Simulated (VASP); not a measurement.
Runs of VASP 6.6.1 on Y2Si3O. The structure is that of space group P6/mmm (No. 191), or close to it. The cells are those of the table. The cell was generated, and may not be a known phase.

| task | spin | cell | k mesh | cutoff (eV) | gap on the mesh (eV) | pressure (GPa) | moment (μB) | relaxed volume (Å³/atom) |
| --- | --- | --- | --- | --- | --- | --- | --- | --- |
| single point | collinear, ferromagnetic start | a = 5.003, b = 5.003, c = 5.230 Å, angles 90.0, 90.0, 120.0°, 6 atoms | 3 × 3 × 6 | 520 | none | 0.0 | (a) | - |
| single point | off | a = 4.981, b = 4.981, c = 5.262 Å, angles 90.0, 90.0, 120.0°, 6 atoms | 12 × 12 × 8 | 520 | none | 0.0 | - | - |
| relaxation of cell and atoms | collinear, ferromagnetic start | relaxed from a = 5.851, b = 5.851, c = 3.122 Å, angles 90.0, 90.0, 120.0°, 6 atoms | 3 × 3 × 6 | 600 | none | 0.0 | 0.04 | 18.77 |
| relaxation of cell and atoms | off | relaxed from a = 5.003, b = 5.003, c = 5.230 Å, angles 90.0, 90.0, 120.0°, 6 atoms | 6 × 6 × 4 | 600 | none | -0.2 | - | 18.89 |

Alike in all rows: level PBE; potentials or basis VASP PAW PBE potentials, release 64 (Y_sv, Si, O); smearing gaussian 0.1 eV.

Estimate the missing entries.

(a) 0.00.

Caveats: some runs use coarse meshes; the volume moved by over 15 % at a fixed basis, so the end points are rough (at least some runs).

A k mesh can miss the band edges, and the runs leave out spin-orbit coupling on Y.

A gap of «none» marks levels without a gap at the run's occupations.

Wall times with 6 atoms in the input: PBE single point (2 runs), 2.6 to 6.1 min each; PBE cell relaxation (2 runs), 2.6 to 27 min each. They ran on one MPI rank of AMD EPYC 7R13 (Zen 3). Launch command: `mpirun -np 1 vasp_std > vasp.out`. Each time covers all that its run computed. The hosts were shared with other jobs.
